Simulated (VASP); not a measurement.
# HfH3F (I-4m2) in VASP: a series of runs

The runs below take HfH3F through single point, with PBE.

Program: VASP 6.6.1. These are calculated values, not measurements. Logs are shortened: lines on timing, memory, paths and dates and some standing lists are left out, and cuts for length are marked.

## 1. The cell of the first run

It takes space group I-4m2 (No. 119, tetragonal). The conventional cell has a = 3.202 Å, b = 3.202 Å, c = 7.558 Å, α = 90.00°, β = 90.00°, γ = 90.00°. Hf (site symmetry -4m2) has 8 H at 1.92 to 2.26 Å and 4 F at 2.48 Å within 2.5 Å. H (site symmetry 2mm) has 3 H at 1.66 to 1.92 Å and 2 Hf at 1.92 Å within 2.2 Å. H (site symmetry -4m2) has 4 H at 1.92 Å and 4 Hf at 2.26 Å and 4 F at 2.48 Å within 2.5 Å. F (site symmetry -4m2) has 14 H at 2.41 to 2.95 Å and 4 Hf at 2.48 Å and 4 F at 3.20 Å within 3.3 Å.

The cell was built from a structure type or drawn by symmetry, and may not be a known phase.

## 2. Single point, PBE

INCAR

```
SYSTEM = HfH3F
PREC     = Accurate       ! precision mode
ENCUT    = 600            ! plane-wave cutoff, eV
EDIFF    = 1E-6           ! SCF threshold, eV
ISMEAR   = 0              ! smearing method
SIGMA    = 0.15           ! smearing width, eV
LREAL    = .FALSE.        ! projectors in reciprocal space
LASPH    = .TRUE.         ! aspherical terms in the spheres
NELM     = 120            ! most SCF steps
ALGO     = Normal         ! electronic algorithm
ISIF     = 2              ! what is computed and relaxed
LWAVE    = .FALSE.        ! write WAVECAR
LCHARG   = .FALSE.        ! write CHGCAR
GGA      = PE             ! functional
NBANDS   = 18             ! bands
GGA_COMPAT= .FALSE.
```

KPOINTS

```
regular mesh
0
G
  5 5 5
  0 0 0
```

POSCAR

```
HfH3F
1.0
   -1.6008713087      1.6008713087      3.7791422747
    1.6008713087     -1.6008713087      3.7791422747
    1.6008713087      1.6008713087     -3.7791422747
Hf H F
1 3 1
Direct
    0.2500000000      0.7500000000      0.5000000000
    0.6100647722      0.6100647722      0.0000000000
    0.3899352278      0.3899352278      0.0000000000
    0.7500000000      0.2500000000      0.5000000000
    0.0000000000      0.0000000000      0.0000000000
```

Potentials or basis: VASP PAW PBE potentials, release 64 (Hf_pv, H, F).

Command:

```console
$ cat potpaw_PBE.64/Hf_pv/POTCAR potpaw_PBE.64/H/POTCAR potpaw_PBE.64/F/POTCAR > POTCAR
$ mpirun -np 1 vasp_std > vasp.out
```

OUTCAR:

```text
SYSTEM = HfH3F
   PREC = Accurate
   ENCUT = 600
   EDIFF = 1E-6
   ISMEAR = 0
   LREAL = .FALSE.
   LASPH = .TRUE.
   NELM = 120
   ISIF = 2
   GGA = PE

 ion  position               nearest neighbor table
   1  0.250  0.750  0.500-   2 1.92   3 1.92   3 1.92   2 1.92   4 2.26   4 2.26   4 2.26   4 2.26
                             5 2.48   5 2.48   5 2.48   5 2.48
   2  0.610  0.610  0.000-   1 1.92   1 1.92
   3  0.390  0.390  0.000-   1 1.92   1 1.92
   4  0.750  0.250  0.500-   1 2.26   1 2.26   1 2.26   1 2.26
   5  0.000  0.000  0.000-   1 2.48   1 2.48   1 2.48   1 2.48

  LATTYP: Found a body centered tetragonal cell.
 ALAT       =     3.2017426174
 C/A-ratio  =     2.3606783719

  Lattice vectors:

 A1 = (  -1.6008713087,   1.6008713087,   3.7791422747)
 A2 = (   1.6008713087,  -1.6008713087,   3.7791422747)
 A3 = (   1.6008713087,   1.6008713087,  -3.7791422747)

Analysis of symmetry for initial positions (statically):
=====================================================================
 Subroutine PRICEL returns:
 Original cell was already a primitive cell.

 Routine SETGRP: Setting up the symmetry group for a
 body centered tetragonal supercell.

 Subroutine GETGRP returns: Found  8 space group operations
 (whereof  8 operations were pure point group operations)
 out of a pool of 16 trial point group operations.

The static configuration has the point symmetry D_2d.

Analysis of symmetry for dynamics (positions and initial velocities):
=====================================================================
 Subroutine PRICEL returns:
 Original cell was already a primitive cell.

 Routine SETGRP: Setting up the symmetry group for a
 body centered tetragonal supercell.

 Subroutine GETGRP returns: Found  8 space group operations
 (whereof  8 operations were pure point group operations)
 out of a pool of 16 trial point group operations.

The dynamic configuration has the point symmetry D_2d.

 Subroutine INISYM returns: Found  8 space group operations
 (whereof  8 operations are pure point group operations),
 and found     1 'primitive' translations

----------------------------------------------------------------------------------------

                                     Primitive cell

  volume of cell :      38.7406

  direct lattice vectors                    reciprocal lattice vectors
    -1.600871309  1.600871309  3.779142275     0.000000000  0.312329915  0.132305154
     1.600871309 -1.600871309  3.779142275     0.312329915  0.000000000  0.132305154
     1.600871309  1.600871309 -3.779142275     0.312329915  0.312329915  0.000000000

  length of vectors
     4.405393765  4.405393765  4.405393765     0.339197037  0.339197037  0.441701202

  position of ions in fractional coordinates (direct lattice)
     0.250000000  0.750000000  0.500000000
     0.610064772  0.610064772  0.000000000
     0.389935228  0.389935228  0.000000000
     0.750000000  0.250000000  0.500000000
     0.000000000  0.000000000  0.000000000

  ion indices of the primitive-cell ions
   primitive index   ion index
                 1           1
                 2           2
                 3           3
                 4           4
                 5           5

----------------------------------------------------------------------------------------

 KPOINTS: regular mesh

Automatic generation of k-mesh.
 Grid dimensions read from file:
 generate k-points for:    5    5    5

 Generating k-lattice:

  Cartesian coordinates                     Fractional coordinates (reciprocal lattice)
     0.000000000  0.062465983  0.026461031     0.200000000  0.000000000  0.000000000
     0.062465983  0.000000000  0.026461031     0.000000000  0.200000000  0.000000000
     0.062465983  0.062465983  0.000000000     0.000000000  0.000000000  0.200000000

  Length of vectors
     0.067839407  0.067839407  0.088340240

  Shift w.r.t. Gamma in fractional coordinates (k-lattice)
     0.000000000  0.000000000  0.000000000

 Subroutine IBZKPT returns following result:
 ===========================================

 Found     18 irreducible k-points:

 Following reciprocal coordinates:
            Coordinates               Weight
  0.000000  0.000000  0.000000      1.000000
  0.200000 -0.000000  0.000000      8.000000
  0.400000 -0.000000  0.000000      8.000000
  0.200000  0.200000  0.000000      8.000000
  0.400000  0.200000  0.000000     16.000000
 -0.400000  0.200000  0.000000     16.000000
[... 10 lines left out ...]
 -0.400000  0.400000  0.400000      4.000000
 -0.400000 -0.400000  0.400000      2.000000
   k-points           NKPTS =     18   k-points in BZ     NKDIM =     18   number of bands    NBANDS=     18
   number of dos      NEDOS =    301   number of ions     NIONS =      5
   total plane-waves  NPLWV =  46656
   dimension x,y,z NGX =    36 NGY =   36 NGZ =   36
   dimension x,y,z NGXF=    72 NGYF=   72 NGZF=   72
   ions per type =               1   3   1
   NGX,Y,Z   is equivalent  to a cutoff of  13.59, 13.59, 13.59 a.u.
   NGXF,Y,Z  is equivalent  to a cutoff of  27.17, 27.17, 27.17 a.u.
 SYSTEM =  HfH3F
   PREC   = accura    normal or accurate (medium, high low for compatibility)
   ISTART =      0    job   : 0-new  1-cont  2-samecut
   ICHARG =      2    charge: 1-file 2-atom 10-const
   ISPIN  =      1    spin polarized calculation?
   LNONCOLLINEAR =      F non collinear calculations
   LSORBIT =      F    spin-orbit coupling
   LASPH  =      T    aspherical Exc in radial PAW
   ENCUT  =  600.0 eV  44.10 Ry    6.64 a.u.   8.80  8.80  8.80*2*pi/ulx,y,z
   NELM   =    120;   NELMIN=  2; NELMDL= -5     # of ELM steps
   EDIFF  = 0.1E-05   stopping-criterion for ELM
   LREAL  =      F    real-space projection
   EDIFFG = 0.1E-04   stopping-criterion for IOM
   NSW    =      0    number of steps for IOM
   IBRION =     -1    ionic relax: 0-MD 1-quasi-New 2-CG
   NFREE  =      0    steps in history (QN), initial steepest desc. (CG)
   ISIF   =      2    stress and relaxation
   ISYM   =      2    0-nonsym 1-usesym 2-fastsym
   POTIM  = 0.5000    time-step for ionic-motion
   TEBEG  =    0.0;   TEEND  =   0.0 temperature during run
   PSTRESS=    0.0 pullay stress
   NELECT =      20.0000    total number of electrons
   NUPDOWN=      -1.0000    fix difference up-down
   EMIN   =  10.00;   EMAX   =-10.00  energy-range for DOS
   EFERMI =   0.00;   METHOD = LEGACY
   ISMEAR =     0;   SIGMA  =   0.15  broadening in eV -4-tet -1-fermi 0-gaus
   EFERMI_NEDOS =   21; number of points for ismear=-14 and -15
   IALGO  =     38    algorithm
   IMIX   =      4    mixing-type and parameters
     AMIX     =   0.40;   BMIX     =  1.00
     AMIX_MAG =   1.60;   BMIX_MAG =  1.00
  volume/ion in A,a.u.               =       7.75        52.29
  Fermi-wavevector in a.u.,A,eV,Ry     =   1.313297  2.481771 23.466619  1.724748
  Thomas-Fermi vector in A             =   2.443629
   LORBIT       =      0    0 simple, 1 ext, 2 COOP (PROOUT), +10 PAW based schemes
   GGA     = PE    functional components
   LHFCALC =     F    Hartree Fock is set to
   AEXX    =    0.0000 exact exchange contribution
   IVDW    =     0    specifies the selected vdW correction
   LEPSILON=     F    determine dielectric tensor
   LRPA    =     F    only Hartree local field effects (RPA)
 non-spin polarized calculation
 Gauss-broadening in eV      SIGMA  =   0.15
  energy-cutoff  :      600.00
  volume of cell :       38.74
 maximum number of plane-waves:      1303
   NGX = 17   NGY = 17   NGZ = 17

 number of electron      19.9999998 magnetization

 Free energy of the ion-electron system (eV)
  ---------------------------------------------------
  ext. energy  EPLUGINS =         0.00000000
  ---------------------------------------------------
  free energy    TOTEN  =       -25.88248365 eV

  energy without entropy =      -25.88248317  energy(sigma->0) =      -25.88248341

 E-fermi :   4.7106     XC(G=0): -11.0193

 val. band max:        4.2680565722   @ k =  -0.4000  -0.4000   0.4000
 cond. band min:       5.1846809724   @ k =  -0.4000  -0.4000   0.2000
 fundamental gap:      0.9166244002
 Fermi energy:         4.7106031456

 k-point     1 :       0.0000    0.0000    0.0000
  band No.  band energies     occupation
      1     -27.6551      2.00000
      2     -27.3063      2.00000
      3     -27.3063      2.00000
      4     -20.6541      2.00000
      5      -4.8918      2.00000
      6      -2.8648      2.00000
[... 10 lines left out ...]
     17      14.7842      0.00000
     18      14.8757      0.00000

 k-point     2 :       0.2000   -0.0000    0.0000
  band No.  band energies     occupation
      1     -27.6486      2.00000
      2     -27.4651      2.00000
      3     -27.2951      2.00000
      4     -20.5827      2.00000
      5      -4.7103      2.00000
      6      -2.8055      2.00000
[... 10 lines left out ...]
     17      15.8254      0.00000
     18      15.8957      0.00000

 k-point     3 :       0.4000   -0.0000    0.0000
  band No.  band energies     occupation
      1     -27.7180      2.00000
      2     -27.6298      2.00000
      3     -27.2768      2.00000
      4     -20.4780      2.00000
      5      -4.3280      2.00000
      6      -3.0562      2.00000
[... 10 lines left out ...]
     17      15.7023      0.00000
     18      15.9304      0.00000

 k-point     4 :       0.2000    0.2000    0.0000
  band No.  band energies     occupation
      1     -27.6478      2.00000
      2     -27.4599      2.00000
      3     -27.4414      2.00000
      4     -20.5056      2.00000
      5      -4.4248      2.00000
      6      -2.8733      2.00000
[... 10 lines left out ...]
     17      14.5185      0.00000
     18      15.8597      0.00000

 k-point     5 :       0.4000    0.2000    0.0000
  band No.  band energies     occupation
      1     -27.6969      2.00000
      2     -27.6168      2.00000
      3     -27.4270      2.00000
      4     -20.4370      2.00000
      5      -3.8141      2.00000
      6      -3.1156      2.00000
[... 10 lines left out ...]
     17      14.7451      0.00000
     18      15.8704      0.00000

 k-point     6 :      -0.4000    0.2000    0.0000
  band No.  band energies     occupation
      1     -27.6956      2.00000
      2     -27.6042      2.00000
      3     -27.4262      2.00000
      4     -20.4642      2.00000
      5      -4.1325      2.00000
      6      -2.9419      2.00000
[... 181 lines left out ...]
 k-point    15 :      -0.2000   -0.4000    0.2000
  band No.  band energies     occupation
      1     -27.6946      2.00000
      2     -27.4663      2.00000
      3     -27.2970      2.00000
      4     -20.4836      2.00000
      5      -4.8634      2.00000
      6      -2.7208      2.00000
[... 10 lines left out ...]
     17      15.8601      0.00000
     18      16.4191      0.00000

 k-point    16 :      -0.2000   -0.2000    0.2000
  band No.  band energies     occupation
      1     -27.6906      2.00000
      2     -27.3078      2.00000
      3     -27.3078      2.00000
      4     -20.5748      2.00000
      5      -5.2172      2.00000
      6      -2.1635      2.00000
[... 10 lines left out ...]
     17      14.6730      0.00000
     18      14.6730      0.00000

 k-point    17 :      -0.4000    0.4000    0.4000
  band No.  band energies     occupation
      1     -27.7218      2.00000
      2     -27.4679      2.00000
      3     -27.2983      2.00000
      4     -20.4225      2.00000
      5      -4.9110      2.00000
      6      -2.8142      2.00000
[... 10 lines left out ...]
     17      15.8561      0.00000
     18      16.1882      0.00000

 k-point    18 :      -0.4000   -0.4000    0.4000
  band No.  band energies     occupation
      1     -27.7468      2.00000
      2     -27.3102      2.00000
      3     -27.3102      2.00000
      4     -20.4471      2.00000
      5      -5.5161      2.00000
      6      -1.8055      2.00000
[... 10 lines left out ...]
     17      14.5869      0.00000
     18      15.0176      0.00000

------------------------ aborting loop because EDIFF is reached ----------------------------------------

  FORCE on cell =-STRESS in cart. coord.  units (eV):
  Direction    XX          YY          ZZ          XY          YZ          ZX
  --------------------------------------------------------------------------------------
  -------------------------------------------------------------------------------------
  Total       -0.3182313     -0.3182313     -0.4021408      0.0000000      0.0000000      0.0000000
  in kB      -13.1609538    -13.1609538    -16.6311635      0.0000000      0.0000000      0.0000000
  external PRESSURE =     -14.3176903 kB  Pullay stress =       0.0000000 kB

 VOLUME and BASIS-vectors are now :
 -----------------------------------------------------------------------------
  energy-cutoff  :      600.00
  volume of cell :       38.74
      direct lattice vectors                 reciprocal lattice vectors
    -1.600871309  1.600871309  3.779142275     0.000000000  0.312329915  0.132305154
     1.600871309 -1.600871309  3.779142275     0.312329915  0.000000000  0.132305154
     1.600871309  1.600871309 -3.779142275     0.312329915  0.312329915  0.000000000

 POSITION                                       TOTAL-FORCE (eV/Angst)
 -----------------------------------------------------------------------------------
      1.60087      0.00000      1.88957         0.000000      0.000000     -0.000000
      0.00000      0.00000      4.61104        -0.000000     -0.000000      0.022086
      0.00000      0.00000      2.94724        -0.000000     -0.000000     -0.022086
      0.00000      1.60087      1.88957         0.000000      0.000000     -0.000000
      0.00000      0.00000      0.00000         0.000000      0.000000      0.000000
 -----------------------------------------------------------------------------------
    total drift:                               -0.000000      0.000000     -0.000000

  FREE ENERGIE OF THE ION-ELECTRON SYSTEM (eV)
  ---------------------------------------------------
  free  energy   TOTEN  =       -25.8824836526 eV

  energy  without entropy=      -25.8824831689  energy(sigma->0) =      -25.88248341
```

Run time: 16 s. Hardware: 1 thread of AMD EPYC 9R45 (Zen 5), shared host; peak memory 0.17 GiB.

Results:

```
Free energy            : -25.8825 eV
Pressure               : -1.4 GPa
Largest force          : 0.022 eV/Å
Band gap on the k mesh : 0.92 eV (least direct gap 1.46 eV)
```

Forces in eV/Å, atoms in the order of the input:
```
Hf   0.000  0.000  0.000
H    0.000  0.000  0.022
H    0.000  0.000 -0.022
H    0.000  0.000  0.000
F    0.000  0.000  0.000
```

Levels at points of the mesh, in eV from the valence-band top:
```csv
k point,band 7,band 8,band 9,band 10,band 11,band 12,band 13,band 14
"(0.00, 0.00, 0.00)",-6.16,-6.16,-4.02,-2.29,3.15,3.15,3.80,4.81
```

Caveat: the k points lie up to 0.43 Å⁻¹ apart; spin-orbit coupling is left out, which moves the levels of the heavy elements; an odd mesh through Γ misses points on the zone boundary, where band edges can lie.

## 3. Single point, PBE

INCAR

```
PREC     = Accurate       # precision mode
ENCUT    = 600            # plane-wave cutoff, eV
EDIFF    = 1E-6           # SCF threshold, eV
ISMEAR   = 0              # smearing method
SIGMA    = 0.15           # smearing width, eV
LREAL    = False          # projectors in reciprocal space
LASPH    = True           # aspherical terms in the spheres
NELM     = 120            # most SCF steps
ALGO     = Normal         # electronic algorithm
ISIF     = 2              # what is computed and relaxed
LWAVE    = False          # write WAVECAR
LCHARG   = True           # write CHGCAR
GGA      = PE             # functional
LELF     = True           # ELF
LVHAR    = True         
NBANDS   = 18             # bands
GGA_COMPAT= False
```

KPOINTS

```
Automatic mesh
0
Gamma
  5 5 5
```

POSCAR

```
HfH3F
1.0
   -1.6004054119      1.6004054119      3.7861939938
    1.6004054119     -1.6004054119      3.7861939938
    1.6004054119      1.6004054119     -3.7861939938
Hf H F
1 3 1
Direct
    0.7500000000      0.2500000000      0.5000000000
    0.3903850117      0.3903850117      0.0000000000
    0.6096149883      0.6096149883      0.0000000000
    0.2500000000      0.7500000000      0.5000000000
    0.0000000000      0.0000000000      0.0000000000
```

Potentials or basis: VASP PAW PBE potentials, release 64 (Hf_pv, H, F).

Command:

```console
$ cat potpaw_PBE.64/Hf_pv/POTCAR potpaw_PBE.64/H/POTCAR potpaw_PBE.64/F/POTCAR > POTCAR
$ mpirun -np 1 vasp_std > vasp.out
```

It took 17 s on 1 thread of AMD EPYC 9R45 (Zen 5), shared host; peak memory 0.17 GiB.

It converged, with:

```
Free energy            : -25.8817 eV
Pressure               : -1.7 GPa
Largest force          : 0.047 eV/Å
Band gap on the k mesh : 0.92 eV (least direct gap 1.45 eV)
```

Forces on the atoms (eV/Å):
```
Hf   0.000  0.000  0.000
H    0.000  0.000 -0.047
H    0.000  0.000  0.047
H    0.000  0.000  0.000
F    0.000  0.000  0.000
```

Stress tensor (GPa, compression positive):
```
-1.43  0.00  0.00
 0.00 -1.43  0.00
 0.00  0.00 -2.15
```

Levels at points of the mesh, in eV from the valence-band top:
| k point | band 8 | band 9 | band 10 | band 11 | band 12 | band 13 |
| --- | --- | --- | --- | --- | --- | --- |
| (0.00, 0.00, 0.00) | -6.12 | -3.99 | -2.30 | 3.17 | 3.17 | 3.82 |

Caveat: the k points lie up to 0.43 Å⁻¹ apart; spin-orbit coupling is left out, which moves the levels of the heavy elements; an odd mesh through Γ misses points on the zone boundary, where band edges can lie.

[end of part 1 of 2]
